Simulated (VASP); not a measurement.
# SnS2 in VASP: single point with PBE+D4

Aim: the single point of SnS2 with PBE+D4.

Program: VASP 6.6.1. These are calculated values, not measurements. Logs are shortened: lines on timing, memory, paths and dates and some standing lists are left out, and cuts for length are marked.

## 1. The cell of the first run

The cell holds a slab with vacuum, 3 atoms: a = 3.713 Å, b = 3.713 Å, c = 24.320 Å, α = 90.00°, β = 90.00°, γ = 120.00°.

## 2. Single point, PBE+D4

Contents of INCAR:

```
SYSTEM = SnS2
PREC = Accurate ; ENCUT = 400
EDIFF = 1E-6 ; ISMEAR = 0
SIGMA = 0.04 ; LREAL = .False.
LASPH = .True. ; NELM = 120
ALGO = Normal ; ISIF = 2
LWAVE = .False. ; LCHARG = .True.
LDIPOL = .True. ; IDIPOL = 3
DIPOL = 0.5 0.5 0.373 ; GGA = PE
IVDW = 13 ; LELF = .True.
LVHAR = .True. ; LVACPOTAV = .True.
NBANDS = 20 ; GGA_COMPAT = .False.
NELMDL = -8
```

Contents of KPOINTS:

```
regular mesh
0
Gamma
  12 12 1
  0 0 0
```

Contents of POSCAR:

```
SnS2
1.0
    3.7126624175      0.0000000000      0.0000000000
   -1.8563312088      3.2152599692      0.0000000000
    0.0000000000      0.0000000000     24.3200000000
S Sn
2 1
Direct
    0.3333333333      0.6666666667      0.3127151064
    0.6666666667      0.3333333333      0.4331902560
    0.0000000000      0.0000000000      0.3729683190
```

Potentials or basis: VASP PAW PBE potentials, release 64 (S, Sn_d).

Started as:

```sh
cat potpaw_PBE.64/S/POTCAR potpaw_PBE.64/Sn_d/POTCAR > POTCAR
mpirun -np 1 vasp_std > vasp.out
```

OUTCAR:

```text
SYSTEM = SnS2
   PREC = Accurate
   ENCUT = 400
   EDIFF = 1E-6
   ISMEAR = 0
   LREAL = .False.
   LASPH = .True.
   NELM = 120
   ISIF = 2
   GGA = PE
   IVDW = 13
   NELMDL = -8

 ion  position               nearest neighbor table
   1  0.333  0.667  0.313-   3 2.60   3 2.60   3 2.60
   2  0.667  0.333  0.433-   3 2.60   3 2.60   3 2.60
   3  0.000  0.000  0.373-   2 2.60   2 2.60   2 2.60   1 2.60   1 2.60   1 2.60

  LATTYP: Found a hexagonal cell.
 ALAT       =     3.7126624175
 C/A-ratio  =     6.5505551718

  Lattice vectors:

 A1 = (   3.7126624175,   0.0000000000,   0.0000000000)
 A2 = (  -1.8563312088,   3.2152599692,   0.0000000000)
 A3 = (   0.0000000000,   0.0000000000,  24.3200000000)

Analysis of symmetry for initial positions (statically):
=====================================================================
 Subroutine PRICEL returns:
 Original cell was already a primitive cell.

 Routine SETGRP: Setting up the symmetry group for a
 hexagonal supercell.

 Subroutine GETGRP returns: Found  6 space group operations
 (whereof  6 operations were pure point group operations)
 out of a pool of 24 trial point group operations.

The static configuration has the point symmetry C_3v.

Analysis of symmetry for dynamics (positions and initial velocities):
=====================================================================
 Subroutine PRICEL returns:
 Original cell was already a primitive cell.

 Routine SETGRP: Setting up the symmetry group for a
 hexagonal supercell.

 Subroutine GETGRP returns: Found  6 space group operations
 (whereof  6 operations were pure point group operations)
 out of a pool of 24 trial point group operations.

The dynamic configuration has the point symmetry C_3v.

 Subroutine INISYM returns: Found  6 space group operations
 (whereof  6 operations are pure point group operations),
 and found     1 'primitive' translations

----------------------------------------------------------------------------------------

                                     Primitive cell

  volume of cell :     290.3121

  direct lattice vectors                    reciprocal lattice vectors
     3.712662417  0.000000000  0.000000000     0.269348486  0.155508421  0.000000000
    -1.856331209  3.215259969  0.000000000     0.000000000  0.311016841  0.000000000
[... 81 lines left out ...]
   EDIFF  = 0.1E-05   stopping-criterion for ELM
   LREAL  =      F    real-space projection
   EDIFFG = 0.1E-04   stopping-criterion for IOM
   NSW    =      0    number of steps for IOM
   IBRION =     -1    ionic relax: 0-MD 1-quasi-New 2-CG
   NFREE  =      0    steps in history (QN), initial steepest desc. (CG)
   ISIF   =      2    stress and relaxation
   ISYM   =      2    0-nonsym 1-usesym 2-fastsym
   POTIM  = 0.5000    time-step for ionic-motion
   TEBEG  =    0.0;   TEEND  =   0.0 temperature during run
   PSTRESS=    0.0 pullay stress
   NELECT =      26.0000    total number of electrons
   NUPDOWN=      -1.0000    fix difference up-down
   EMIN   =  10.00;   EMAX   =-10.00  energy-range for DOS
   EFERMI =   0.00;   METHOD = LEGACY
   ISMEAR =     0;   SIGMA  =   0.04  broadening in eV -4-tet -1-fermi 0-gaus
   EFERMI_NEDOS =   21; number of points for ismear=-14 and -15
   IALGO  =     38    algorithm
   IMIX   =      4    mixing-type and parameters
     AMIX     =   0.40;   BMIX     =  1.00
     AMIX_MAG =   1.60;   BMIX_MAG =  1.00
  volume/ion in A,a.u.               =      96.77       653.04
  Fermi-wavevector in a.u.,A,eV,Ry     =   0.732449  1.384128  7.299281  0.536482
  Thomas-Fermi vector in A             =   1.824915
   LORBIT       =      0    0 simple, 1 ext, 2 COOP (PROOUT), +10 PAW based schemes
   GGA     = PE    functional components
   LHFCALC =     F    Hartree Fock is set to
   AEXX    =    0.0000 exact exchange contribution
   IVDW    =    13    specifies the selected vdW correction
   LEPSILON=     F    determine dielectric tensor
   LRPA    =     F    only Hartree local field effects (RPA)
 non-spin polarized calculation
 Gauss-broadening in eV      SIGMA  =   0.04
  energy-cutoff  :      400.00
  volume of cell :      290.31
 maximum number of plane-waves:      5358
   NGX = 13   NGY = 13   NGZ = 79

 number of electron      26.0000015 magnetization

 dipolmoment           0.000000      0.000000     -0.000139 electrons x Angstroem

 Free energy of the ion-electron system (eV)
  ---------------------------------------------------
  ext. energy  EPLUGINS =         0.00000000
  ---------------------------------------------------
  free energy    TOTEN  =       -13.21200417 eV

  energy without entropy =      -13.21200417  energy(sigma->0) =      -13.21200417

 E-fermi :  -3.9666     XC(G=0):  -2.7017

 val. band max:       -4.2005800365   @ k =   0.1667   0.0000   0.0000
 cond. band min:      -2.5930837705   @ k =   0.5000  -0.0000   0.0000
 fundamental gap:      1.6074962659
 Fermi energy:        -3.9666235753

 k-point     1 :       0.0000    0.0000    0.0000
  band No.  band energies     occupation
      1     -24.9085      2.00000
      2     -24.9085      2.00000
      3     -24.8767      2.00000
      4     -24.8521      2.00000
      5     -24.8521      2.00000
      6     -17.4198      2.00000
[... 426 lines left out ...]
     19       4.9775      0.00000
     20       4.9801      0.00000

------------------------ aborting loop because EDIFF is reached ----------------------------------------

 vacuum level on the upper side and lower side of the slab       (xc-potential included)        -0.138        -0.137

  DFT-D4 for vdW energy calculation

  Edisp (eV):   -0.78372

  FORCE on cell =-STRESS in cart. coord.  units (eV):
  Direction    XX          YY          ZZ          XY          YZ          ZX
  --------------------------------------------------------------------------------------
  -------------------------------------------------------------------------------------
  Total      -0.96070    -0.96070    -0.02792     0.00000     0.00000     0.00000
  in kB      -5.30193    -5.30193    -0.15406     0.00000     0.00000     0.00000
  external pressure =       -3.59 kB  Pullay stress =        0.00 kB

 VOLUME and BASIS-vectors are now :
 -----------------------------------------------------------------------------
  energy-cutoff  :      400.00
  volume of cell :      290.31
      direct lattice vectors                 reciprocal lattice vectors
     3.712662417  0.000000000  0.000000000     0.269348486  0.155508421  0.000000000
    -1.856331209  3.215259969  0.000000000     0.000000000  0.311016841  0.000000000
     0.000000000  0.000000000 24.320000000     0.000000000  0.000000000  0.041118421

 POSITION                                       TOTAL-FORCE (eV/Angst)
 -----------------------------------------------------------------------------------
     -0.00000      2.14351      7.60523        -0.000000     -0.000000      0.008437
      1.85633      1.07175     10.53519         0.000000      0.000000     -0.001294
      0.00000      0.00000      9.07059        -0.000000      0.000000     -0.007143
 -----------------------------------------------------------------------------------
    total drift:                                0.000000      0.000000     -0.000299

  FREE ENERGIE OF THE ION-ELECTRON SYSTEM (eV)
  ---------------------------------------------------
  free  energy   TOTEN  =       -13.9957199191 eV

  energy  without entropy=      -13.9957199191  energy(sigma->0) =      -13.99571992

 vacuum level on the upper side and lower side of the slab         2.648         2.650
```

stdout:

```text
POSCAR found type information on POSCAR S Sn
 POSCAR found :  2 types and       3 ions
 scaLAPACK will be used
 LDA part: xc-table for (Slater+PW92), standard interpolation
 POSCAR, INCAR and KPOINTS ok, starting setup
 FFT: planning ... GRIDC
 FFT: planning ... GRID_SOFT
 FFT: planning ... GRID
 WAVECAR not read
 entering main loop
```

Wall time 2.9 min (1 thread of Intel Xeon 8481C, shared host); peak memory 0.31 GiB.

What came out:

```yaml
Free_energy: -13.9957 eV
Largest_force: 0.008 eV/Å
Band_gap_on_the_k_mesh: 1.61 eV (least direct gap 1.83 eV)
Dispersion_energy_per_atom: -0.261 eV
Ionisation_potential_of_the_upper_face: 6.85 eV
```

Forces on the atoms (eV/Å):
```
S    0.000  0.000  0.008
S    0.000  0.000 -0.001
Sn   0.000  0.000 -0.007
```

Caveat: spin-orbit coupling is left out, which moves the levels of the heavy elements.
